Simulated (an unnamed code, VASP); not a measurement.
# Hf in VASP and in the unnamed code

```
Hf
1.0
    -3.42150    3.88595    1.52032
     3.88595   -3.42150    1.52032
     2.17313    2.17313   -0.66968
Hf
2
Direct
  0.02016 0.97984 0.00000
  0.72984 0.27016 0.50000
```

Alike in both runs: task single point; functional revPBE; k mesh 12 × 12 × 11; occupations fermi-dirac, width 0.1 eV; no spin polarisation.

```csv
,VASP,unnamed code
version,VASP 6.6.1,unnamed code
potentials or method,"VASP PAW PBE potentials, release 64 (Hf_pv)","plane waves (420 eV) with PAW, scalar-relativistic"
plane-wave cutoff (eV),500,420
valence electrons in the cell,20,52
```

|  | VASP | unnamed code | unnamed code less VASP |
| --- | --- | --- | --- |
| pressure (GPa) | -3.9 | -3.5 | +0.44 |
| traceless stress, the component that is largest in VASP (GPa) | 0.21 | 0.20 | -0.016 |

VASP's potentials were made for PBE, not for revPBE. VASP's potentials hold 20 valence electrons a cell and the unnamed code's 52, so a difference there can come from the potentials and not from the codes.

Neither program's run includes spin-orbit coupling.
